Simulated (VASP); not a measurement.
# Ca2MgN2 (C2/m) in VASP: notebook

The runs below take Ca2MgN2 through single point, with PBE, PBE+D4, BLYP.

All numbers are computed with VASP 6.6.1; they aren't measurements. Logs are shortened: lines on timing, memory, paths and dates and some standing lists are left out, and cuts for length are marked.

### Step 1. The cell of the first run

The structure is monoclinic, space group C2/m (No. 12). The conventional cell has a = 6.211 Å, b = 3.597 Å, c = 8.231 Å, α = 90.00°, β = 90.08°, γ = 90.00°. Within 3.1 Å of Ca (site symmetry m) lie 3 N at 2.29 Å and 3 Mg at 3.07 Å. Mg (site symmetry 2/m) has 6 N at 2.44 to 2.45 Å and 6 Ca at 3.07 Å within 3.2 Å. N (site symmetry m) has 3 Ca at 2.29 Å and 3 Mg at 2.44 to 2.45 Å within 3.0 Å.

### Step 2. Single point, PBE

Input file INCAR:

```
  PREC = Accurate
  ENCUT = 600
  EDIFF = 1E-6
  ISMEAR = 0
  SIGMA = 0.063
  LREAL = F
  LASPH = T
  NELM = 120
  ALGO = Normal
  ISIF = 2
  LWAVE = F
  LCHARG = F
  GGA = PE
  NBANDS = 24
  GGA_COMPAT = F
```

Input file KPOINTS:

```
Automatic mesh
0
Gamma
  2 2 1
  0.5 0.5 0
```

Input file POSCAR:

```
Ca2MgN2
1.0
    3.1055337007     -1.7987363718      0.0000000000
    3.1055337007      1.7987363718      0.0000000000
   -0.0119057446      0.0000000000      8.2309665291
Ca Mg N
2 1 2
Direct
    0.6662775000      0.6662775000      0.2755630000
    0.3337225000      0.3337225000      0.7244370000
    0.0000000000      0.0000000000      0.0000000000
    0.6677860000      0.6677860000      0.8416470000
    0.3322140000      0.3322140000      0.1583530000
```

Potentials or basis: VASP PAW PBE potentials, release 64 (Ca_sv, Mg, N).

Launch:

```
$ cat potpaw_PBE.64/Ca_sv/POTCAR potpaw_PBE.64/Mg/POTCAR potpaw_PBE.64/N/POTCAR > POTCAR
$ mpirun -np 1 vasp_std > vasp.out
```

OUTCAR:

```text
PREC = Accurate
   ENCUT = 600
   EDIFF = 1E-6
   ISMEAR = 0
   LREAL = F
   LASPH = T
   NELM = 120
   ISIF = 2
   GGA = PE

 ion  position               nearest neighbor table
   1  0.666  0.666  0.276-   5 2.29   5 2.29   5 2.29   3 3.07   3 3.07   3 3.07
   2  0.334  0.334  0.724-   4 2.29   4 2.29   4 2.29   3 3.07   3 3.07   3 3.07
   3  0.000  0.000  0.000-   4 2.44   5 2.44   4 2.45   4 2.45   5 2.45   5 2.45   2 3.07   1 3.07
                             2 3.07   1 3.07   1 3.07   2 3.07
   4  0.668  0.668  0.842-   2 2.29   2 2.29   2 2.29   3 2.44   3 2.45   3 2.45
   5  0.332  0.332  0.158-   1 2.29   1 2.29   1 2.29   3 2.44   3 2.45   3 2.45

  LATTYP: Found a base centered monoclinic cell.
 ALAT       =     6.2110674014
 B/A-ratio  =     0.5792036233
 C/A-ratio  =     1.3252110479
 COS(beta)  =    -0.0014464561

  Lattice vectors:

 A1 = (   3.1055337007,  -1.7987363718,   0.0000000000)
 A2 = (   3.1055337007,   1.7987363718,   0.0000000000)
 A3 = (  -0.0119057446,   0.0000000000,   8.2309665291)

Analysis of symmetry for initial positions (statically):
=====================================================================
 Subroutine PRICEL returns:
 Original cell was already a primitive cell.

 Routine SETGRP: Setting up the symmetry group for a
 base centered monoclinic supercell.

 Subroutine GETGRP returns: Found  4 space group operations
 (whereof  4 operations were pure point group operations)
 out of a pool of  4 trial point group operations.

The static configuration has the point symmetry C_2h.

Analysis of symmetry for dynamics (positions and initial velocities):
=====================================================================
 Subroutine PRICEL returns:
 Original cell was already a primitive cell.

 Routine SETGRP: Setting up the symmetry group for a
 base centered monoclinic supercell.

 Subroutine GETGRP returns: Found  4 space group operations
 (whereof  4 operations were pure point group operations)
 out of a pool of  4 trial point group operations.

The dynamic configuration has the point symmetry C_2h.

 Subroutine INISYM returns: Found  4 space group operations
 (whereof  4 operations are pure point group operations),
 and found     1 'primitive' translations

----------------------------------------------------------------------------------------

                                     Primitive cell

  volume of cell :      91.9570

  direct lattice vectors                    reciprocal lattice vectors
     3.105533701 -1.798736372  0.000000000     0.161002922 -0.277972919  0.000232884
     3.105533701  1.798736372  0.000000000     0.161002922  0.277972919  0.000232884
    -0.011905745  0.000000000  8.230966529     0.000000000  0.000000000  0.121492415

  length of vectors
     3.588842725  3.588842725  8.230975140     0.321233465  0.321233465  0.121492415

  position of ions in fractional coordinates (direct lattice)
     0.666277500  0.666277500  0.275563000
     0.333722500  0.333722500  0.724437000
     0.000000000  0.000000000  0.000000000
     0.667786000  0.667786000  0.841647000
     0.332214000  0.332214000  0.158353000

  ion indices of the primitive-cell ions
   primitive index   ion index
                 1           1
                 2           2
                 3           3
                 4           4
                 5           5

----------------------------------------------------------------------------------------

 KPOINTS: Automatic mesh

Automatic generation of k-mesh.
 Grid dimensions read from file:
 generate k-points for:    2    2    1

 Generating k-lattice:

  Cartesian coordinates                     Fractional coordinates (reciprocal lattice)
     0.080501461 -0.138986460  0.000116442     0.500000000  0.000000000  0.000000000
     0.080501461  0.138986460  0.000116442     0.000000000  0.500000000  0.000000000
     0.000000000  0.000000000  0.121492415     0.000000000  0.000000000  1.000000000

  Length of vectors
     0.160616732  0.160616732  0.121492415

  Shift w.r.t. Gamma in fractional coordinates (k-lattice)
     0.500000000  0.500000000  0.000000000

 Subroutine IBZKPT returns following result:
 ===========================================

 Found      2 irreducible k-points:

 Following reciprocal coordinates:
            Coordinates               Weight
  0.250000  0.250000  0.000000      2.000000
 -0.250000  0.250000  0.000000      2.000000
   k-points           NKPTS =      2   k-points in BZ     NKDIM =      2   number of bands    NBANDS=     24
   number of dos      NEDOS =    301   number of ions     NIONS =      5
   total plane-waves  NPLWV =  63000
   dimension x,y,z NGX =    30 NGY =   30 NGZ =   70
   dimension x,y,z NGXF=    60 NGYF=   60 NGZF=  140
   ions per type =               2   1   2
   NGX,Y,Z   is equivalent  to a cutoff of  13.90, 13.90, 14.14 a.u.
   NGXF,Y,Z  is equivalent  to a cutoff of  27.79, 27.79, 28.28 a.u.
 SYSTEM =  unknown system
   PREC   = accura    normal or accurate (medium, high low for compatibility)
   ISTART =      0    job   : 0-new  1-cont  2-samecut
   ICHARG =      2    charge: 1-file 2-atom 10-const
   ISPIN  =      1    spin polarized calculation?
   LNONCOLLINEAR =      F non collinear calculations
   LSORBIT =      F    spin-orbit coupling
   LASPH  =      T    aspherical Exc in radial PAW
   ENCUT  =  600.0 eV  44.10 Ry    6.64 a.u.   7.17  7.17 16.44*2*pi/ulx,y,z
   NELM   =    120;   NELMIN=  2; NELMDL= -5     # of ELM steps
   EDIFF  = 0.1E-05   stopping-criterion for ELM
   LREAL  =      F    real-space projection
   EDIFFG = 0.1E-04   stopping-criterion for IOM
   NSW    =      0    number of steps for IOM
   IBRION =     -1    ionic relax: 0-MD 1-quasi-New 2-CG
   NFREE  =      0    steps in history (QN), initial steepest desc. (CG)
   ISIF   =      2    stress and relaxation
   ISYM   =      2    0-nonsym 1-usesym 2-fastsym
   POTIM  = 0.5000    time-step for ionic-motion
   TEBEG  =    0.0;   TEEND  =   0.0 temperature during run
   PSTRESS=    0.0 pullay stress
   NELECT =      32.0000    total number of electrons
   NUPDOWN=      -1.0000    fix difference up-down
   EMIN   =  10.00;   EMAX   =-10.00  energy-range for DOS
   EFERMI =   0.00;   METHOD = LEGACY
   ISMEAR =     0;   SIGMA  =   0.06  broadening in eV -4-tet -1-fermi 0-gaus
   EFERMI_NEDOS =   21; number of points for ismear=-14 and -15
   IALGO  =     38    algorithm
   IMIX   =      4    mixing-type and parameters
     AMIX     =   0.40;   BMIX     =  1.00
     AMIX_MAG =   1.60;   BMIX_MAG =  1.00
  volume/ion in A,a.u.               =      18.39       124.11
  Fermi-wavevector in a.u.,A,eV,Ry     =   1.151498  2.176016 18.040622  1.325948
  Thomas-Fermi vector in A             =   2.288156
   LORBIT       =      0    0 simple, 1 ext, 2 COOP (PROOUT), +10 PAW based schemes
   GGA     = PE    functional components
   LHFCALC =     F    Hartree Fock is set to
   AEXX    =    0.0000 exact exchange contribution
   IVDW    =     0    specifies the selected vdW correction
   LEPSILON=     F    determine dielectric tensor
   LRPA    =     F    only Hartree local field effects (RPA)
 non-spin polarized calculation
 Gauss-broadening in eV      SIGMA  =   0.06
  energy-cutoff  :      600.00
  volume of cell :       91.96
 maximum number of plane-waves:      3073
 NGX is ok and might be reduce to    30
   NGX = 15   NGY = 15   NGZ = 33

 number of electron      32.0000001 magnetization

 Free energy of the ion-electron system (eV)
  ---------------------------------------------------
  ext. energy  EPLUGINS =         0.00000000
  ---------------------------------------------------
  free energy    TOTEN  =       -24.67939725 eV

  energy without entropy =      -24.67932850  energy(sigma->0) =      -24.67936288

 E-fermi :   2.5120     XC(G=0):  -9.1095

 val. band max:        2.3545126279   @ k =  -0.2500   0.2500   0.0000
 cond. band min:       2.6694631731   @ k =   0.2500   0.2500   0.0000
 fundamental gap:      0.3149505452
 Fermi energy:         2.5119878999

 k-point     1 :       0.2500    0.2500    0.0000
  band No.  band energies     occupation
      1     -36.5734      2.00000
      2     -36.5710      2.00000
      3     -17.9024      2.00000
      4     -17.8618      2.00000
      5     -17.7211      2.00000
      6     -17.7114      2.00000
      7     -17.5259      2.00000
      8     -17.5205      2.00000
      9      -9.3049      2.00000
     10      -8.8367      2.00000
     11      -0.1832      2.00000
     12       0.5522      2.00000
     13       0.7354      2.00000
     14       1.5919      2.00000
     15       2.0191      2.00000
     16       2.0581      2.00000
     17       2.6695      0.00041
     18       6.2410      0.00000
     19       6.4276      0.00000
     20       7.1724      0.00000
     21       7.7142      0.00000
     22       7.9567      0.00000
     23       8.3324      0.00000
     24       8.4313      0.00000

 k-point     2 :      -0.2500    0.2500    0.0000
  band No.  band energies     occupation
      1     -36.5546      2.00000
      2     -36.5535      2.00000
      3     -17.8648      2.00000
      4     -17.8626      2.00000
      5     -17.8114      2.00000
      6     -17.7876      2.00000
      7     -17.6676      2.00000
      8     -17.6590      2.00000
      9      -8.9271      2.00000
     10      -8.7322      2.00000
     11      -0.1983      2.00000
     12       0.6459      2.00000
     13       1.0232      2.00000
     14       1.2612      2.00000
     15       1.5373      2.00000
     16       2.3545      1.99959
     17       3.7647      0.00000
     18       5.1916      0.00000
     19       5.8310      0.00000
     20       6.2538      0.00000
     21       7.7986      0.00000
     22       8.2227      0.00000
     23       8.3431      0.00000
     24       8.9765      0.00000

------------------------ aborting loop because EDIFF is reached ----------------------------------------

  FORCE on cell =-STRESS in cart. coord.  units (eV):
  Direction    XX          YY          ZZ          XY          YZ          ZX
  --------------------------------------------------------------------------------------
  -------------------------------------------------------------------------------------
  Total       -0.7448537     -0.1550220      0.6656868      0.0000000      0.0000000     -0.4326114
  in kB      -12.9776764     -2.7009673     11.5983425      0.0000000      0.0000000     -7.5374416
  external PRESSURE =      -1.3601004 kB  Pullay stress =       0.0000000 kB

 VOLUME and BASIS-vectors are now :
 -----------------------------------------------------------------------------
  energy-cutoff  :      600.00
  volume of cell :       91.96
      direct lattice vectors                 reciprocal lattice vectors
     3.105533701 -1.798736372  0.000000000     0.161002922 -0.277972919  0.000232884
     3.105533701  1.798736372  0.000000000     0.161002922  0.277972919  0.000232884
    -0.011905745  0.000000000  8.230966529     0.000000000  0.000000000  0.121492415

 POSITION                                       TOTAL-FORCE (eV/Angst)
 -----------------------------------------------------------------------------------
      4.13501      0.00000      2.26815        -0.199185      0.000000      0.216112
      2.06415      0.00000      5.96282         0.199185      0.000000     -0.216112
      0.00000      0.00000      0.00000         0.000000     -0.000000      0.000000
      4.13764      0.00000      6.92757        -0.287579      0.000000     -0.072478
      2.06152      0.00000      1.30340         0.287579      0.000000      0.072478
 -----------------------------------------------------------------------------------
    total drift:                                0.000000     -0.000000      0.000000

  FREE ENERGIE OF THE ION-ELECTRON SYSTEM (eV)
  ---------------------------------------------------
  free  energy   TOTEN  =       -24.6793972505 eV

  energy  without entropy=      -24.6793284998  energy(sigma->0) =      -24.67936288
```

Wall time 17 s (1 thread of Intel Xeon Platinum 8259CL at 2.50GHz (Skylake/Cascade Lake), shared host); peak memory 0.23 GiB.

What came out:

| Item | Value |
| --- | --- |
| Free energy | -24.6794 eV |
| Pressure | -0.1 GPa |
| Largest force | 0.297 eV/Å |
| Band gap on the k mesh | 0.32 eV (least direct gap 0.61 eV) |

Forces in eV/Å, atoms in the order of the input:
```
Ca  -0.199  0.000  0.216
Ca   0.199  0.000 -0.216
Mg   0.000  0.000  0.000
N   -0.288  0.000 -0.072
N    0.288  0.000  0.072
```

Caveat: the k points lie up to 1.01 Å⁻¹ apart, too coarse for converged energies, forces and pressures; semilocal functionals underestimate gaps, and a narrow one can read as zero; a shifted mesh leaves out Γ, where band edges can lie. A k mesh can miss the band edges.

(Continued in part 2 of 3.)

The gap in the log of VASP goes by the Fermi energy; the results here count the filled bands.